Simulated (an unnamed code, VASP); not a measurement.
HfN: VASP beside the unnamed code

```
Hf N
1.0
     0.00000    2.34936    2.16864
     2.34936    0.00000    2.16864
     2.34936    2.34936    0.00000
Hf N
1 1
Cartesian
  0.0000 0.0000 0.0000
  2.3494 2.3494 2.1686
```

Change from the starting cell: strain +0.040 along x and y, -0.040 along z, atoms carried along.

Alike in both runs: task single point; functional PBE; k mesh 18 × 18 × 18; occupations gaussian, width 0.15 eV; no spin polarisation.

```csv
,VASP,unnamed code
version,VASP 6.6.1,unnamed code
potentials or method,"VASP PAW PBE potentials, release 64 (Hf_pv, N)","scalar-relativistic, plane waves, PAW"
plane-wave cutoff (eV),520,420
valence electrons in the cell,15,31
```

|  | VASP | unnamed code | unnamed code less VASP |
| --- | --- | --- | --- |
| gap on the k mesh at the Fermi level (eV) | none | none | - |
| pressure (GPa) | -2.9 | -0.7 | +2.21 |
| traceless stress, the component that is largest in VASP (GPa) | 26.01 | 26.27 | +0.261 |

A gap of «none» marks a metal or a gap that the smearing closes. The functional is the same, so the differences come from potentials, cutoffs and numerics. VASP's potentials hold 15 valence electrons a cell and the unnamed code's 31, so a difference there can come from the potentials and not from the codes.

Spin-orbit coupling is off throughout.

Run times:

|  | VASP | unnamed code |
| --- | --- | --- |
| wall time | not given | 12 s |
| run on | 1 core | 1 thread |
| processor | Intel Xeon Platinum 8488C (Sapphire Rapids) | Arm Neoverse V1 |
| launch command | `mpirun -np 1 vasp_std > vasp.out` | `dft run input.yaml --threads 1 --pin off --max-ram 2560MiB --backend cpu --events-out ev --progress --plain --runs-dir out` |

Each run was timed once on a shared host, so it is rough. A run may also have computed things that aren't shown. The unnamed code was a development build.
